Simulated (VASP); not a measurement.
Wanted: the native input for a VASP 6.6.1 run.

- Task: single point
- Functional: revPBE
- Potentials or basis: VASP PAW PBE potentials, release 64 (F, Y_sv, Ge_d, Ni)
- Cutoff: 520 eV
- k mesh: 3 × 3 × 5
- Occupations: gaussian, width 0.0531 eV
- Spin: no spin polarisation
- Dipole correction: no
- Further INCAR settings: ALGO = Normal; EDIFF = 1e-06; NBANDS = 56

The structure of Y3NiGe2F3 lies in POSCAR:

```
Y3NiGe2F3
1.0
    3.4204110000      5.9243240000      0.0000000000
   -3.4204110000      5.9243240000      0.0000000000
    0.0000000000      0.0000000000      4.0923240000
F Y Ge Ni
3 3 2 1
Direct
    0.2268000000      0.7732000000      0.5000000000
    0.7732000000      0.0000000000      0.5000000000
    0.0000000000      0.2268000000      0.5000000000
    0.5963000000      0.4037000000      0.0000000000
    0.4037000000      0.0000000000      0.0000000000
    0.0000000000      0.5963000000      0.0000000000
    0.3333300000      0.3333400000      0.5000000000
    0.6666700000      0.6666600000      0.5000000000
    0.0000000000      0.0000000000      0.0000000000
```

The input as run:

INCAR

```
SYSTEM = Y3NiGe2F3
PREC = Accurate ; ENCUT = 520
EDIFF = 1E-6 ; ISMEAR = 0
SIGMA = 0.0531 ; LREAL = .False.
LASPH = .True. ; NELM = 80
ALGO = Normal ; ISIF = 2
LWAVE = .False. ; LCHARG = .False.
GGA = RE ; NBANDS = 56
```

KPOINTS

```
Automatic mesh
0
Gamma
  3 3 5
  0 0 0
```

Potentials or basis: VASP PAW PBE potentials, release 64 (F, Y_sv, Ge_d, Ni).

The run is started by

```sh
$ cat potpaw_PBE.64/F/POTCAR potpaw_PBE.64/Y_sv/POTCAR potpaw_PBE.64/Ge_d/POTCAR potpaw_PBE.64/Ni/POTCAR > POTCAR
$ mpirun -np 1 vasp_std > vasp.out
```

Results of the run:

| Quantity | Value |
| --- | --- |
| Pressure | 3.2 GPa |
| Largest force | 0.855 eV/Å |
| Band gap on the k mesh | zero (bands 46 and 47 overlap by 0.36 eV) |

Caveat: the stress differs along the axes, from -4 to 7 GPa; the PAW data sets were made with another functional, which shifts forces and pressure a little; the run has no spin polarisation.

It took 5 min on 1 thread of Intel(R) Xeon(R) Platinum 8488C (Sapphire Rapids), with other jobs on the host, peak memory 0.35 GiB.
